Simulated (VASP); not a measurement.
Input of a VASP 6.6.1 run:

File INCAR:

```
PREC = Accurate
ENCUT = 400
EDIFF = 1E-6
ISMEAR = 0
SIGMA = 0.04
LREAL = False
LASPH = True
NELM = 120
ALGO = Normal
ISIF = 2
LWAVE = False
LCHARG = False
LDIPOL = True
IDIPOL = 3
DIPOL = 0.5 0.5 0.359
GGA = PS
NBANDS = 20
GGA_COMPAT = False
NELMDL = -8
```

File KPOINTS:

```
Automatic mesh
0
Gamma
  12 12 1
```

POSCAR

```
WSe2
1.0
    3.2563034337      0.0000000000      0.0000000000
   -1.6281517169      2.8200414960      0.0000000000
    0.0000000000      0.0000000000     26.5400000000
Se W
2 1
Direct
    0.6666666667      0.3333333333      0.2956591042
    0.6666666667      0.3333333333      0.4220894624
    0.3333333333      0.6666666667      0.3588855756
```

Potentials or basis: VASP PAW PBE potentials, release 64 (Se, W_sv).

Command:

```console
$ cat potpaw_PBE.64/Se/POTCAR potpaw_PBE.64/W_sv/POTCAR > POTCAR
$ mpirun -np 1 vasp_std > vasp.out
```

(1) What does it give for the band gap on the k mesh?

(2) What does it give for the largest force?

## Answers

(1) 1.67 eV (least direct gap 1.75 eV).

(2) 0.073 eV/Å.

Caveat: the PAW data sets were made with another functional, which shifts forces and pressure a little; spin-orbit coupling is left out, which moves the levels of the heavy elements.

Time and hardware: the PBEsol single point behind this (3 atoms in its input) took 2.4 min of wall time on one MPI rank of Intel Xeon 8481C. The host was shared, so the time is rough.
